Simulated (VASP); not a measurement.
# PtSe2 in VASP: single point with PBE+D3(BJ)

Aim: the single point of PtSe2 with PBE+D3(BJ).

Everything below comes from runs of VASP 6.6.1. Logs are shortened: lines on timing, memory, paths and dates and some standing lists are left out, and cuts for length are marked.

### 1 The cell of the first run

The cell holds a slab with vacuum, 3 atoms: a = 3.648 Å, b = 3.648 Å, c = 23.720 Å, α = 90.00°, β = 90.00°, γ = 120.00°.

### 2 Single point, PBE+D3(BJ)

File INCAR:

```
ALGO     = Normal         # electronic algorithm
DIPOL    = 0.5 0.5 0.624
EDIFF    = 1E-6           # SCF threshold, eV
ENCUT    = 400            # plane-wave cutoff, eV
GGA      = PE             # functional
GGA_COMPAT= False        
IDIPOL   = 3            
ISIF     = 2              # what is computed and relaxed
ISMEAR   = 0              # smearing method
IVDW     = 12             # dispersion correction
LASPH    = True           # aspherical terms in the spheres
LCHARG   = False          # write CHGCAR
LDIPOL   = True         
LREAL    = False          # projectors in reciprocal space
LWAVE    = False          # write WAVECAR
NBANDS   = 18             # bands
NELM     = 120            # most SCF steps
NELMDL   = -8           
PREC     = Accurate       # precision mode
SIGMA    = 0.04           # smearing width, eV
```

File KPOINTS:

```
k-points
0
Gamma
  12 12 1
```

File POSCAR:

```
PtSe2
1.0
    3.6484461455      0.0000000000      0.0000000000
   -1.8242230728      3.1596470463      0.0000000000
    0.0000000000      0.0000000000     23.7200000000
Se Pt
2 1
Direct
    0.0000000000      0.0000000000      0.5669468871
    0.3333333333      0.6666666667      0.6812171692
    0.6666666667      0.3333333333      0.6239461287
```

Potentials or basis: VASP PAW PBE potentials, release 64 (Se, Pt).

Run with:

```sh
$ cat potpaw_PBE.64/Se/POTCAR potpaw_PBE.64/Pt/POTCAR > POTCAR
$ mpirun -np 1 vasp_std > vasp.out
```

OUTCAR:

```text
EDIFF = 1E-6
   ENCUT = 400
   GGA = PE
   ISIF = 2
   ISMEAR = 0
   IVDW = 12
   LASPH = True
   LREAL = False
   NELM = 120
   NELMDL = -8
   PREC = Accurate
 IVDW          = 12

 ion  position               nearest neighbor table
   1  0.000  0.000  0.567-   3 2.50   3 2.50   3 2.50
   2  0.333  0.667  0.681-   3 2.51   3 2.51   3 2.51
   3  0.667  0.333  0.624-   1 2.50   1 2.50   1 2.50   2 2.51   2 2.51   2 2.51

  LATTYP: Found a hexagonal cell.
 ALAT       =     3.6484461455
 C/A-ratio  =     6.5013978702

  Lattice vectors:

 A1 = (   3.6484461455,   0.0000000000,   0.0000000000)
 A2 = (  -1.8242230728,   3.1596470463,   0.0000000000)
 A3 = (   0.0000000000,   0.0000000000,  23.7200000000)

Analysis of symmetry for initial positions (statically):
=====================================================================
 Subroutine PRICEL returns:
 Original cell was already a primitive cell.

 Routine SETGRP: Setting up the symmetry group for a
 hexagonal supercell.

 Subroutine GETGRP returns: Found  6 space group operations
 (whereof  6 operations were pure point group operations)
 out of a pool of 24 trial point group operations.

The static configuration has the point symmetry C_3v.

Analysis of symmetry for dynamics (positions and initial velocities):
=====================================================================
 Subroutine PRICEL returns:
 Original cell was already a primitive cell.

 Routine SETGRP: Setting up the symmetry group for a
 hexagonal supercell.

 Subroutine GETGRP returns: Found  6 space group operations
 (whereof  6 operations were pure point group operations)
 out of a pool of 24 trial point group operations.

The dynamic configuration has the point symmetry C_3v.

 Subroutine INISYM returns: Found  6 space group operations
 (whereof  6 operations are pure point group operations),
 and found     1 'primitive' translations

----------------------------------------------------------------------------------------

                                     Primitive cell

  volume of cell :     273.4395

  direct lattice vectors                    reciprocal lattice vectors
     3.648446145  0.000000000  0.000000000     0.274089286  0.158245523  0.000000000
    -1.824223073  3.159647046  0.000000000     0.000000000  0.316491046  0.000000000
     0.000000000  0.000000000 23.720000000     0.000000000  0.000000000  0.042158516

  length of vectors
     3.648446145  3.648446145 23.720000000     0.316491046  0.316491046  0.042158516

  position of ions in fractional coordinates (direct lattice)
     0.000000000  0.000000000  0.566946887
     0.333333333  0.666666667  0.681217169
     0.666666667  0.333333333  0.623946129

  ion indices of the primitive-cell ions
   primitive index   ion index
                 1           1
                 2           2
                 3           3

----------------------------------------------------------------------------------------

 KPOINTS: k-points

Automatic generation of k-mesh.
 Grid dimensions read from file:
 generate k-points for:   12   12    1

 Generating k-lattice:

  Cartesian coordinates                     Fractional coordinates (reciprocal lattice)
     0.022840774  0.013187127  0.000000000     0.083333333  0.000000000  0.000000000
     0.000000000  0.026374254  0.000000000     0.000000000  0.083333333  0.000000000
     0.000000000  0.000000000  0.042158516     0.000000000  0.000000000  1.000000000

  Length of vectors
     0.026374254  0.026374254  0.042158516

  Shift w.r.t. Gamma in fractional coordinates (k-lattice)
     0.000000000  0.000000000  0.000000000

 Subroutine IBZKPT returns following result:
 ===========================================

 Found     19 irreducible k-points:

 Following reciprocal coordinates:
            Coordinates               Weight
  0.000000  0.000000  0.000000      1.000000
  0.083333  0.000000  0.000000      6.000000
  0.166667  0.000000  0.000000      6.000000
  0.250000  0.000000  0.000000      6.000000
  0.333333  0.000000  0.000000      6.000000
  0.416667  0.000000  0.000000      6.000000
[... 11 lines left out ...]
  0.333333  0.250000  0.000000     12.000000
  0.333333  0.333333  0.000000      2.000000
   k-points           NKPTS =     19   k-points in BZ     NKDIM =     19   number of bands    NBANDS=     18
   number of dos      NEDOS =    301   number of ions     NIONS =      3
   total plane-waves  NPLWV =  92160
   dimension x,y,z NGX =    24 NGY =   24 NGZ =  160
   dimension x,y,z NGXF=    48 NGYF=   48 NGZF=  320
   ions per type =               2   1
   NGX,Y,Z   is equivalent  to a cutoff of  10.94, 10.94, 11.21 a.u.
   NGXF,Y,Z  is equivalent  to a cutoff of  21.87, 21.87, 22.43 a.u.
 SYSTEM =  unknown system
   PREC   = accura    normal or accurate (medium, high low for compatibility)
   ISTART =      0    job   : 0-new  1-cont  2-samecut
   ICHARG =      2    charge: 1-file 2-atom 10-const
   ISPIN  =      1    spin polarized calculation?
   LNONCOLLINEAR =      F non collinear calculations
   LSORBIT =      F    spin-orbit coupling
   LASPH  =      T    aspherical Exc in radial PAW
   ENCUT  =  400.0 eV  29.40 Ry    5.42 a.u.   5.95  5.95 38.68*2*pi/ulx,y,z
   NELM   =    120;   NELMIN=  2; NELMDL= -8     # of ELM steps
   EDIFF  = 0.1E-05   stopping-criterion for ELM
   LREAL  =      F    real-space projection
   EDIFFG = 0.1E-04   stopping-criterion for IOM
   NSW    =      0    number of steps for IOM
   IBRION =     -1    ionic relax: 0-MD 1-quasi-New 2-CG
   NFREE  =      0    steps in history (QN), initial steepest desc. (CG)
   ISIF   =      2    stress and relaxation
   ISYM   =      2    0-nonsym 1-usesym 2-fastsym
   POTIM  = 0.5000    time-step for ionic-motion
   TEBEG  =    0.0;   TEEND  =   0.0 temperature during run
   PSTRESS=    0.0 pullay stress
   NELECT =      22.0000    total number of electrons
   NUPDOWN=      -1.0000    fix difference up-down
   EMIN   =  10.00;   EMAX   =-10.00  energy-range for DOS
   EFERMI =   0.00;   METHOD = LEGACY
   ISMEAR =     0;   SIGMA  =   0.04  broadening in eV -4-tet -1-fermi 0-gaus
   EFERMI_NEDOS =   21; number of points for ismear=-14 and -15
   IALGO  =     38    algorithm
   IMIX   =      4    mixing-type and parameters
     AMIX     =   0.40;   BMIX     =  1.00
     AMIX_MAG =   1.60;   BMIX_MAG =  1.00
  volume/ion in A,a.u.               =      91.15       615.09
  Fermi-wavevector in a.u.,A,eV,Ry     =   0.706744  1.335552  6.795930  0.499487
  Thomas-Fermi vector in A             =   1.792606
   LORBIT       =      0    0 simple, 1 ext, 2 COOP (PROOUT), +10 PAW based schemes
   GGA     = PE    functional components
   LHFCALC =     F    Hartree Fock is set to
   AEXX    =    0.0000 exact exchange contribution
   IVDW    =    12    specifies the selected vdW correction
   LEPSILON=     F    determine dielectric tensor
   LRPA    =     F    only Hartree local field effects (RPA)
 non-spin polarized calculation
 Gauss-broadening in eV      SIGMA  =   0.04
  energy-cutoff  :      400.00
  volume of cell :      273.44
 maximum number of plane-waves:      5016
 NGX is ok and might be reduce to    24
   NGX = 11   NGY = 11   NGZ = 77

 dipolmoment           0.000000      0.000000     -0.000008 electrons x Angstroem

 number of electron      22.0000000 magnetization

 dipolmoment           0.000000      0.000000      0.000043 electrons x Angstroem

 Free energy of the ion-electron system (eV)
  ---------------------------------------------------
  ext. energy  EPLUGINS =         0.00000000
  ---------------------------------------------------
  free energy    TOTEN  =       -14.24461170 eV

  energy without entropy =      -14.24461170  energy(sigma->0) =      -14.24461170

 E-fermi :  -2.8421     XC(G=0):  -2.9120

 val. band max:       -3.0494569605   @ k =   0.0833   0.0000   0.0000
 cond. band min:      -1.7479478943   @ k =   0.2500   0.0000   0.0000
 fundamental gap:      1.3015090662
 Fermi energy:        -2.8420964696

 k-point     1 :       0.0000    0.0000    0.0000
  band No.  band energies     occupation
      1     -17.2987      2.00000
      2     -15.5729      2.00000
      3      -8.4923      2.00000
      4      -8.2522      2.00000
      5      -8.2522      2.00000
      6      -6.0913      2.00000
[... 10 lines left out ...]
     17       2.5247      0.00000
     18       3.2553      0.00000

 k-point     2 :       0.0833    0.0000    0.0000
  band No.  band energies     occupation
      1     -17.2198      2.00000
      2     -15.5713      2.00000
      3      -8.4118      2.00000
      4      -8.2800      2.00000
      5      -8.2078      2.00000
      6      -6.1986      2.00000
[... 10 lines left out ...]
     17       2.9838      0.00000
     18       3.4248      0.00000

 k-point     3 :       0.1667    0.0000    0.0000
  band No.  band energies     occupation
      1     -16.9927      2.00000
      2     -15.5681      2.00000
      3      -8.3459      2.00000
      4      -8.1623      2.00000
      5      -8.0934      2.00000
      6      -6.5974      2.00000
[... 10 lines left out ...]
     17       3.3539      0.00000
     18       3.6459      0.00000

 k-point     4 :       0.2500    0.0000    0.0000
  band No.  band energies     occupation
      1     -16.6503      2.00000
      2     -15.5659      2.00000
      3      -8.3762      2.00000
      4      -7.9670      2.00000
      5      -7.8635      2.00000
      6      -7.2282      2.00000
[... 270 lines left out ...]
      4      -8.1085      2.00000
      5      -7.6102      2.00000
      6      -7.0060      2.00000
[... 10 lines left out ...]
     17       5.4171      0.00000
     18       5.5116      0.00000

 k-point    18 :       0.3333    0.2500    0.0000
  band No.  band energies     occupation
      1     -15.6316      2.00000
      2     -15.5614      2.00000
      3      -8.7797      2.00000
      4      -8.1515      2.00000
      5      -7.7397      2.00000
      6      -6.8359      2.00000
[... 10 lines left out ...]
     17       5.5919      0.00000
     18       6.0743      0.00000

 k-point    19 :       0.3333    0.3333    0.0000
  band No.  band energies     occupation
      1     -15.5704      2.00000
      2     -15.5545      2.00000
      3      -8.5034      2.00000
      4      -8.1813      2.00000
      5      -8.1708      2.00000
      6      -6.7115      2.00000
[... 10 lines left out ...]
     17       5.6740      0.00000
     18       6.1018      0.00000

------------------------ aborting loop because EDIFF is reached ----------------------------------------

 vacuum level on the upper side and lower side of the slab       (xc-potential included)        -0.007        -0.008

 Edisp (eV)   -0.92133

 E8    (eV) :    -0.4229

  FORCE on cell =-STRESS in cart. coord.  units (eV):
  Direction    XX          YY          ZZ          XY          YZ          ZX
  --------------------------------------------------------------------------------------
  -------------------------------------------------------------------------------------
  Total       1.13605     1.13605     0.06336    -0.00000     0.00000     0.00000
  in kB       6.65650     6.65650     0.37127    -0.00000     0.00000     0.00000
  external pressure =        4.56 kB  Pullay stress =        0.00 kB

 VOLUME and BASIS-vectors are now :
 -----------------------------------------------------------------------------
  energy-cutoff  :      400.00
  volume of cell :      273.44
      direct lattice vectors                 reciprocal lattice vectors
     3.648446145  0.000000000  0.000000000     0.274089286  0.158245523  0.000000000
    -1.824223073  3.159647046  0.000000000     0.000000000  0.316491046  0.000000000
     0.000000000  0.000000000 23.720000000     0.000000000  0.000000000  0.042158516

 POSITION                                       TOTAL-FORCE (eV/Angst)
 -----------------------------------------------------------------------------------
      0.00000      0.00000     13.44798         0.000000      0.000000     -0.061515
     -0.00000      2.10643     16.15847         0.000000     -0.000000      0.007622
      1.82422      1.05322     14.80000        -0.000000      0.000000      0.053893
 -----------------------------------------------------------------------------------
    total drift:                               -0.000000      0.000000      0.000251

  FREE ENERGIE OF THE ION-ELECTRON SYSTEM (eV)
  ---------------------------------------------------
  free  energy   TOTEN  =       -15.1659383686 eV

  energy  without entropy=      -15.1659383686  energy(sigma->0) =      -15.16593837

 vacuum level on the upper side and lower side of the slab         2.456         2.455
```

Run time: 1.9 min. Hardware: 1 thread of Intel Xeon (Emerald Rapids), shared host; peak memory 0.31 GiB.

What came out:

| Item | Value |
| --- | --- |
| Free energy | -15.1659 eV |
| Largest force | 0.062 eV/Å |
| Band gap on the k mesh | 1.30 eV (least direct gap 1.62 eV) |
| Dispersion energy per atom | -0.307 eV |

Forces in eV/Å, atoms in the order of the input:
```
Se   0.000  0.000 -0.062
Se   0.000  0.000  0.008
Pt   0.000  0.000  0.054
```

Levels at points of the mesh, in eV from the valence-band top:
```tsv
k point	band 7	band 8	band 9	band 10	band 11	band 12	band 13	band 14	band 15	band 16
(0.00, 0.00, 0.00)	-3.04	-1.52	-0.91	-0.01	-0.01	2.93	2.93	4.43	5.10	5.56
(0.50, 0.00, 0.00)	-2.52	-2.39	-2.02	-1.80	-1.70	2.38	2.62	4.54	6.02	7.42
```

Caveat: spin-orbit coupling is left out, which moves the levels of the heavy elements.
